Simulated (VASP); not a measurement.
# CuO (C2/c) in VASP: settings compared

CuO is run at these levels: revPBE, PBEsol+U, r2SCAN, BLYP; tasks: single point.

Program: VASP 6.6.1. These are calculated values, not measurements. Logs are shortened: lines on timing, memory, paths and dates and some standing lists are left out, and cuts for length are marked.

## (1) The cell of the first run

The structure is monoclinic, space group C2/c (No. 15). The conventional cell has a = 4.715 Å, b = 3.445 Å, c = 5.163 Å, α = 90.00°, β = 99.54°, γ = 90.00°. Within 2.6 Å of Cu (site symmetry -1) lie 4 O at 1.96 to 1.97 Å. Within 3.0 Å of O (site symmetry 2) lie 6 Cu at 1.96 to 2.80 Å and 6 O at 2.64 to 2.92 Å.

## (2) Single point, revPBE

File INCAR:

```
SYSTEM = CuO
PREC = Accurate
ENCUT = 820
EDIFF = 1E-6
ISMEAR = -1
SIGMA = 0.05
LREAL = .FALSE.
LASPH = .TRUE.
NELM = 120
ALGO = Normal
ISIF = 2
LWAVE = .FALSE.
LCHARG = .FALSE.
GGA = RE
NBANDS = 33
GGA_COMPAT = .FALSE.
```

File KPOINTS:

```
Automatic mesh
0
G
  10 10 5
  0 0 0
```

File POSCAR:

```
CuO
1.0
    2.3573593924     -1.7226334429      0.0000000000
    2.3573593924      1.7226334429      0.0000000000
   -0.8556569116      0.0000000000      5.0913661947
Cu O
2 2
Direct
    0.5000000000      0.0000000000      0.5000000000
    0.0000000000      0.5000000000      0.0000000000
    0.4184000000      0.5816000000      0.7500000000
    0.5816000000      0.4184000000      0.2500000000
```

Potentials or basis: VASP PAW PBE potentials, release 64 (Cu_sv_GW, O).

Command:

```console
cat potpaw_PBE.64/Cu_sv_GW/POTCAR potpaw_PBE.64/O/POTCAR > POTCAR
mpirun -np 1 vasp_std > vasp.out
```

OUTCAR:

```text
SYSTEM = CuO
   PREC = Accurate
   ENCUT = 820
   EDIFF = 1E-6
   ISMEAR = -1
   LREAL = .FALSE.
   LASPH = .TRUE.
   NELM = 120
   ISIF = 2
   GGA = RE

 ion  position               nearest neighbor table
   1  0.500  0.000  0.500-   3 1.96   4 1.96   4 1.97   3 1.97
   2  0.000  0.500  0.000-   4 1.96   3 1.96   4 1.97   3 1.97
   3  0.418  0.582  0.750-   2 1.96   1 1.96   2 1.97   1 1.97
   4  0.582  0.418  0.250-   1 1.96   2 1.96   2 1.97   1 1.97

  LATTYP: Found a base centered monoclinic cell.
 ALAT       =     4.7147187848
 B/A-ratio  =     0.7307470590
 C/A-ratio  =     1.0950317057
 COS(beta)  =    -0.1657361228

  Lattice vectors:

 A1 = (   2.3573593924,  -1.7226334429,   0.0000000000)
 A2 = (   2.3573593924,   1.7226334429,   0.0000000000)
 A3 = (  -0.8556569116,   0.0000000000,   5.0913661947)

Analysis of symmetry for initial positions (statically):
=====================================================================
 Subroutine PRICEL returns:
 Original cell was already a primitive cell.

 Routine SETGRP: Setting up the symmetry group for a
 base centered monoclinic supercell.

 Subroutine GETGRP returns: Found  4 space group operations
 (whereof  2 operations were pure point group operations)
 out of a pool of  4 trial point group operations.

The static configuration has the point symmetry S_2 .
 The point group associated with its full space group is C_2h.

Analysis of symmetry for dynamics (positions and initial velocities):
=====================================================================
 Subroutine PRICEL returns:
 Original cell was already a primitive cell.

 Routine SETGRP: Setting up the symmetry group for a
 base centered monoclinic supercell.

 Subroutine GETGRP returns: Found  4 space group operations
 (whereof  2 operations were pure point group operations)
 out of a pool of  4 trial point group operations.

The dynamic configuration has the point symmetry S_2 .
 The point group associated with its full space group is C_2h.

 Subroutine INISYM returns: Found  4 space group operations
 (whereof  2 operations are pure point group operations),
 and found     1 'primitive' translations

----------------------------------------------------------------------------------------

                                     Primitive cell

  volume of cell :      41.3507

  direct lattice vectors                    reciprocal lattice vectors
[... 90 lines left out ...]
   NELM   =    120;   NELMIN=  2; NELMDL= -5     # of ELM steps
   EDIFF  = 0.1E-05   stopping-criterion for ELM
   LREAL  =      F    real-space projection
   EDIFFG = 0.1E-04   stopping-criterion for IOM
   NSW    =      0    number of steps for IOM
   IBRION =     -1    ionic relax: 0-MD 1-quasi-New 2-CG
   NFREE  =      0    steps in history (QN), initial steepest desc. (CG)
   ISIF   =      2    stress and relaxation
   ISYM   =      2    0-nonsym 1-usesym 2-fastsym
   POTIM  = 0.5000    time-step for ionic-motion
   TEBEG  =    0.0;   TEEND  =   0.0 temperature during run
   PSTRESS=    0.0 pullay stress
   NELECT =      50.0000    total number of electrons
   NUPDOWN=      -1.0000    fix difference up-down
   EMIN   =  10.00;   EMAX   =-10.00  energy-range for DOS
   EFERMI =   0.00;   METHOD = LEGACY
   ISMEAR =    -1;   SIGMA  =   0.05  broadening in eV -4-tet -1-fermi 0-gaus
   EFERMI_NEDOS =   21; number of points for ismear=-14 and -15
   IALGO  =     38    algorithm
   IMIX   =      4    mixing-type and parameters
     AMIX     =   0.40;   BMIX     =  1.00
     AMIX_MAG =   1.60;   BMIX_MAG =  1.00
  volume/ion in A,a.u.               =      10.34        69.76
  Fermi-wavevector in a.u.,A,eV,Ry     =   1.744096  3.295864 41.387187  3.041872
  Thomas-Fermi vector in A             =   2.816042
   LORBIT       =      0    0 simple, 1 ext, 2 COOP (PROOUT), +10 PAW based schemes
   GGA     = RE    functional components
   LHFCALC =     F    Hartree Fock is set to
   AEXX    =    0.0000 exact exchange contribution
   IVDW    =     0    specifies the selected vdW correction
   LEPSILON=     F    determine dielectric tensor
   LRPA    =     F    only Hartree local field effects (RPA)
 non-spin polarized calculation
  energy-cutoff  :      820.00
  volume of cell :       41.35
 maximum number of plane-waves:      2221
   NGX = 13   NGY = 13   NGZ = 25

 number of electron      49.9999987 magnetization

 Free energy of the ion-electron system (eV)
  ---------------------------------------------------
  ext. energy  EPLUGINS =         0.00000000
  ---------------------------------------------------
  free energy    TOTEN  =       -18.22343744 eV

  energy without entropy =      -18.20383518  energy(sigma->0) =      -18.21363631

 E-fermi :   5.6130     XC(G=0): -11.9869

 val. band max:        5.5986022749   @ k =  -0.2000   0.3000   0.4000
 cond. band min:       5.6138740876   @ k =   0.5000   0.1000   0.2000
 fundamental gap:      0.0152718127
 Fermi energy:         5.6129984062

 k-point     1 :       0.0000    0.0000    0.0000
  band No.  band energies     occupation
      1    -107.0337      2.00000
      2    -107.0332      2.00000
      3     -64.5063      2.00000
      4     -64.5062      2.00000
      5     -64.4784      2.00000
      6     -64.4706      2.00000
[... 853 lines left out ...]
     32      18.8421      0.00000
     33      20.1263      0.00000

 [... further k-points ...]

------------------------ aborting loop because EDIFF is reached ----------------------------------------

  FORCE on cell =-STRESS in cart. coord.  units (eV):
  Direction    XX          YY          ZZ          XY          YZ          ZX
  --------------------------------------------------------------------------------------
  -------------------------------------------------------------------------------------
  Total        1.3142017      1.7248290      1.1002883      0.0000000      0.0000000     -0.2510772
  in kB       50.9201423     66.8303316     42.6318416      0.0000000      0.0000000     -9.7282534
  external PRESSURE =      53.4607718 kB  Pullay stress =       0.0000000 kB

 VOLUME and BASIS-vectors are now :
 -----------------------------------------------------------------------------
  energy-cutoff  :      820.00
  volume of cell :       41.35
      direct lattice vectors                 reciprocal lattice vectors
     2.357359392 -1.722633443  0.000000000     0.212101728 -0.290253276  0.035645896
     2.357359392  1.722633443  0.000000000     0.212101728  0.290253276  0.035645896
    -0.855656912  0.000000000  5.091366195     0.000000000  0.000000000  0.196410936

 POSITION                                       TOTAL-FORCE (eV/Angst)
 -----------------------------------------------------------------------------------
      0.75085     -0.86132      2.54568         0.000000     -0.000000      0.000000
      1.17868      0.86132      0.00000         0.000000     -0.000000      0.000000
      1.71562      0.28113      3.81852         0.000000     -0.267011      0.000000
      2.14345     -0.28113      1.27284        -0.000000      0.267011      0.000000
 -----------------------------------------------------------------------------------
    total drift:                                0.000000      0.000000      0.000000

  FREE ENERGIE OF THE ION-ELECTRON SYSTEM (eV)
  ---------------------------------------------------
  free  energy   TOTEN  =       -18.2234374401 eV

  energy  without entropy=      -18.2038351829  energy(sigma->0) =      -18.21363631
```

OSZICAR:

```text
N       E                     dE             d eps       ncg     rms          rms(c)
DAV:   1     0.106840949742E+04    0.10684E+04   -0.40470E+04 14509   0.594E+03
DAV:   2     0.892578773088E+02   -0.97915E+03   -0.94165E+03 15622   0.139E+03
DAV:   3    -0.192988088974E+02   -0.10856E+03   -0.10613E+03 17955   0.512E+02
DAV:   4    -0.240001248900E+02   -0.47013E+01   -0.46725E+01 15086   0.124E+02
DAV:   5    -0.241918849927E+02   -0.19176E+00   -0.19155E+00 16300   0.221E+01    0.172E+01
DAV:   6    -0.224982600966E+02    0.16936E+01   -0.44126E+01 16340   0.330E+02    0.162E+01
DAV:   7    -0.181654559500E+02    0.43328E+01   -0.15066E+01 15068   0.282E+02    0.377E+00
DAV:   8    -0.182381753963E+02   -0.72719E-01   -0.13763E+00 15588   0.146E+01    0.197E+00
DAV:   9    -0.182265320309E+02    0.11643E-01   -0.61481E-02 17612   0.124E+01    0.576E-01
DAV:  10    -0.182232298459E+02    0.33022E-02   -0.10368E-02 16852   0.649E+00    0.128E-01
DAV:  11    -0.182234787811E+02   -0.24894E-03   -0.12662E-03 16932   0.707E-01    0.709E-02
DAV:  12    -0.182234352375E+02    0.43544E-04   -0.28622E-04 15828   0.399E-01    0.143E-02
DAV:  13    -0.182234359119E+02   -0.67434E-06   -0.22298E-05 15580   0.184E-01    0.840E-03
DAV:  14    -0.182234371144E+02   -0.12025E-05   -0.17916E-06  8476   0.997E-02    0.170E-03
DAV:  15    -0.182234374401E+02   -0.32573E-06   -0.32945E-07  6580   0.282E-02
   1 F= -.18223437E+02 E0= -.18213636E+02  d E =-.196023E-01
```

It took 6.2 min on 1 thread of Intel Xeon Platinum 8259CL at 2.50GHz (Skylake/Cascade Lake), shared host; peak memory 0.46 GiB.

What came out:

```yaml
Free_energy: -18.2234 eV
Pressure: 5.3 GPa
Largest_force: 0.267 eV/Å
Band_gap_on_the_k_mesh: zero (bands 25 and 26 overlap by 0.59 eV)
```

Forces in eV/Å, atoms in the order of the input:
```
Cu   0.000  0.000  0.000
Cu   0.000  0.000  0.000
O    0.000 -0.267  0.000
O    0.000  0.267  0.000
```

Caveat: the cell stands under pressure; the PAW data sets were made with another functional, which shifts forces and pressure a little; semilocal functionals often make such compounds metallic where correlation or magnetic order opens a gap, which also shifts bond lengths.

## (3) Single point, PBEsol+U

This run uses another cell than the first one, of 10.13 Å³/atom.

File INCAR:

```
SYSTEM = CuO
  ALGO = Normal
  EDIFF = 1E-6
  ENCUT = 820
  GGA = PS
  GGA_COMPAT = .FALSE.
  ISIF = 2
  ISMEAR = -1
  LASPH = .TRUE.
  LCHARG = .FALSE.
  LDAU = .TRUE.
  LDAUJ = 0 0
  LDAUL = 2 -1
  LDAUPRINT = 1
  LDAUTYPE = 2
  LDAUU = 4 0
  LMAXMIX = 4
  LREAL = .FALSE.
  LWAVE = .FALSE.
  NBANDS = 33
  NELM = 200
  PREC = Accurate
  SIGMA = 0.05
```

File KPOINTS:

```
k-points
0
G
  10 10 5
  0 0 0
```

File POSCAR:

```
CuO
1.0
    2.3418500000     -1.7113000000      0.0000000000
    2.3418500000      1.7113000000      0.0000000000
   -0.8500274268      0.0000000000      5.0578693947
Cu O
2 2
Direct
    0.5000000000      0.0000000000      0.5000000000
    0.0000000000      0.5000000000      0.0000000000
    0.4184000000      0.5816000000      0.7500000000
    0.5816000000      0.4184000000      0.2500000000
```

Potentials or basis: VASP PAW PBE potentials, release 64 (Cu_sv_GW, O).

Command:

```console
cat potpaw_PBE.64/Cu_sv_GW/POTCAR potpaw_PBE.64/O/POTCAR > POTCAR
mpirun -np 1 vasp_std > vasp.out
```

It took 5.5 min on 1 thread of Intel Xeon Platinum 8488C (Sapphire Rapids), shared host; peak memory 0.45 GiB.

It converged, with:

```yaml
Free_energy: -17.9500 eV
Pressure: -3.6 GPa
Largest_force: 0.281 eV/Å
Band_gap_on_the_k_mesh: zero (bands 25 and 26 overlap by 0.62 eV)
```

Forces in eV/Å, atoms in the order of the input:
```
Cu   0.000  0.000  0.000
Cu   0.000  0.000  0.000
O    0.000 -0.281  0.000
O    0.000  0.281  0.000
```

Stress tensor (GPa, compression positive):
```
-3.81  0.00 -0.35
 0.00 -1.66  0.00
-0.35  0.00 -5.39
```

Levels at points of the mesh, in eV from the Fermi level:
```tsv
k point	band 21	band 22	band 23	band 24	band 25	band 26	band 27	band 28	band 29	band 30
(0.00, 0.00, 0.00)	-2.96	-2.89	-2.53	-2.30	0.22	0.98	1.71	6.13	8.25	13.52
(0.50, 0.00, 0.00)	-2.78	-2.19	-1.96	-1.82	0.06	0.31	5.00	6.45	7.06	11.20
(0.50, 0.50, 0.00)	-2.93	-2.85	-1.85	-1.80	-0.91	1.12	3.48	7.22	8.70	10.16
```

Eigenvalues of the final occupation matrices:
```
    site  spin  trace               eigenvalues
site 1 d     1   4.49  0.74 0.92 0.94 0.94 0.95
site 1 d     2   4.49  0.74 0.92 0.94 0.94 0.95
site 2 d     1   4.49  0.74 0.92 0.94 0.94 0.95
site 2 d     2   4.49  0.74 0.92 0.94 0.94 0.95
```

Caveat: the cell stands under tension; the PAW data sets were made with another functional, which shifts forces and pressure a little; U without spin polarisation on a metal has little footing.

## (4) Single point, r2SCAN

This run uses another cell than the first one, of 9.53 Å³/atom.

File POSCAR:

```
CuO
1.0
    2.2940437287     -1.6763657078      0.0000000000
    2.2940437287      1.6763657078      0.0000000000
   -0.8326750593      0.0000000000      4.9546185987
Cu O
2 2
Direct
    0.5000000000      0.0000000000      0.5000000000
    0.0000000000      0.5000000000      0.0000000000
    0.4184000000      0.5816000000      0.7500000000
    0.5816000000      0.4184000000      0.2500000000
```

File INCAR.step1:

```
PREC = Accurate
ENCUT = 900
ISMEAR = -1
SIGMA = 0.05
LREAL = False
LASPH = True
NELM = 120
NBANDS = 33
GGA = PE
ALGO = Normal
EDIFF = 1E-5
LWAVE = True
LCHARG = False
GGA_COMPAT = False
```

File INCAR.step2:

```
PREC = Accurate
ENCUT = 900
EDIFF = 1E-6
ISMEAR = -1
SIGMA = 0.05
LREAL = False
LASPH = True
NELM = 120
ALGO = Normal
ISIF = 2
LWAVE = False
LCHARG = True
METAGGA = R2SCAN
LMIXTAU = True
LELF = True
LVHAR = True
NBANDS = 33
ISTART = 1
GGA_COMPAT = False
```

File KPOINTS:

```
regular mesh
0
Gamma
  10 10 5
```

Command:

```console
cat potpaw_PBE.64/Cu_sv_GW/POTCAR potpaw_PBE.64/O/POTCAR > POTCAR
cp INCAR.step1 INCAR
mpirun -np 1 vasp_std > vasp.out
cp INCAR.step2 INCAR
mpirun -np 1 vasp_std > vasp.out
```

Wall time 10 min (1 thread of Intel Xeon 6975P-C (Granite Rapids), shared host); peak memory 0.5 GiB.

Results (log left out):

```
Free energy            : -36.5527 eV
Pressure               : 11.7 GPa
Largest force          : 0.061 eV/Å
Band gap on the k mesh : zero (bands 25 and 26 overlap by 0.58 eV)
```

Forces in eV/Å, atoms in the order of the input:
```
Cu   0.000  0.000  0.000
Cu   0.000  0.000  0.000
O    0.000 -0.061  0.000
O    0.000  0.061  0.000
```

Stress tensor (GPa, compression positive):
```
11.72  0.00 -2.20
 0.00 10.69  0.00
-2.20  0.00 12.61
```

Levels at points of the mesh, in eV from the Fermi level:
```
           k point  band 23  band 24  band 25  band 26  band 27  band 28
(0.00, 0.00, 0.00)    -2.56    -2.03     0.18     1.02     2.25     6.54
(0.50, 0.00, 0.00)    -1.86    -1.71     0.03     0.25     5.20     7.05
(0.50, 0.50, 0.00)    -1.75    -1.51    -0.83     1.17     3.48     7.80
```

Caveat: the cell stands under pressure; the PAW data sets were made with another functional, which shifts forces and pressure a little; semilocal functionals often make such compounds metallic where correlation or magnetic order opens a gap, which also shifts bond lengths.

[end of part 1 of 2]

The gap in the log of VASP goes by the Fermi energy; the results here count the filled bands.